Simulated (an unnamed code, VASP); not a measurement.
# Two plane-wave programs on Ta4C3

INCAR

```
SYSTEM = Ta4C3
ALGO = Normal ; EDIFF = 1E-6
ENCUT = 520 ; GGA = PS
ISIF = 2 ; ISMEAR = 0
LASPH = .TRUE. ; LCHARG = .FALSE.
LREAL = .FALSE. ; LWAVE = .FALSE.
NBANDS = 37 ; NELM = 60
PREC = Accurate ; SIGMA = 0.15
```

File KPOINTS:

```
k-points
0
G
  10 10 10
  0 0 0
```

POSCAR

```
Ta4C3
1.0
    4.4026021986      0.0000000000      0.0000000000
    0.0000000000      4.4026021986      0.0000000000
    0.0000000000      0.0000000000      4.4026021986
Ta C
4 3
Direct
    0.0000000000      0.5000000000      0.5000000000
    0.5000000000      0.0000000000      0.5000000000
    0.5000000000      0.5000000000      0.0000000000
    0.0454276791      0.0000000000      0.0000000000
    0.5000000000      0.0000000000      0.0000000000
    0.0000000000      0.5000000000      0.0000000000
    0.0000000000      0.0000000000      0.5000000000
```

Input for the unnamed code:

```yaml
crystal:
  lattice:
    - [4.4026021986, 0.0, 0.0]
    - [0.0, 4.4026021986, 0.0]
    - [0.0, 0.0, 4.4026021986]
  atoms:
    - { symbol: Ta, position: [0.0, 0.5, 0.5] }
    - { symbol: Ta, position: [0.5, 0.0, 0.5] }
    - { symbol: Ta, position: [0.5, 0.5, 0.0] }
    - { symbol: Ta, position: [0.0454276791, 0.0, 0.0] }
    - { symbol: C, position: [0.5, 0.0, 0.0] }
    - { symbol: C, position: [0.0, 0.5, 0.0] }
    - { symbol: C, position: [0.0, 0.0, 0.5] }
basis:
  ecutwfc: 420
kpoints:
  mp_grid: { grid: [10, 10, 10] }
hamiltonian:
  xc: pbesol
scf:
  occupations: { method: gaussian, width: 0.15 }
output:
  forces: true
  stress: true
  eigenvalues: true
```

Alike in both runs: task single point; functional PBEsol; k mesh 10 × 10 × 10; occupations gaussian, width 0.15 eV; no spin polarisation.

```csv
,VASP,unnamed code
version,VASP 6.6.1,unnamed code
potentials or method,"VASP PAW PBE potentials, release 64 (Ta_pv, C)","scalar-relativistic, plane waves, PAW"
plane-wave cutoff (eV),520,420
valence electrons in the cell,56,64
```

The unnamed code gave:

| Quantity | Value |
| --- | --- |
| gap on the k mesh at the Fermi level (eV) | none |
| pressure (GPa) | 2.6 |
| traceless stress, the component that is largest in VASP (GPa) | 4.24 |
| rms of the force components (eV/Å) | 0.999 |

Problem. What did VASP give for the same quantities?

Solution. gap on the k mesh at the Fermi level (eV): none; pressure (GPa): 3.3; traceless stress, the component that is largest in VASP (GPa): 4.29; rms of the force components (eV/Å): 1.007.

VASP's potentials were made for PBE, not for PBEsol. Atom by atom the forces differ by 0.011 eV/Å (rms over components). A gap of «none» marks a metal or a gap that the smearing closes. VASP's potentials hold 56 valence electrons a cell and the unnamed code's 64, so a difference there can come from the potentials and not from the codes.

Spin-orbit coupling is off throughout.

Run times:

- unnamed code: 25 s of wall time on 2 threads of an Intel Xeon Platinum 8259CL (Skylake/Cascade Lake), started by `dft run input.yaml --threads 2 --pin off --max-ram 5120MiB --backend cpu --events-out ev --progress --plain --runs-dir out`.

Each run was timed once on a shared host, so it is rough. A run may also have computed things that aren't shown. The unnamed code was a development build. These times show the scale of the cost.
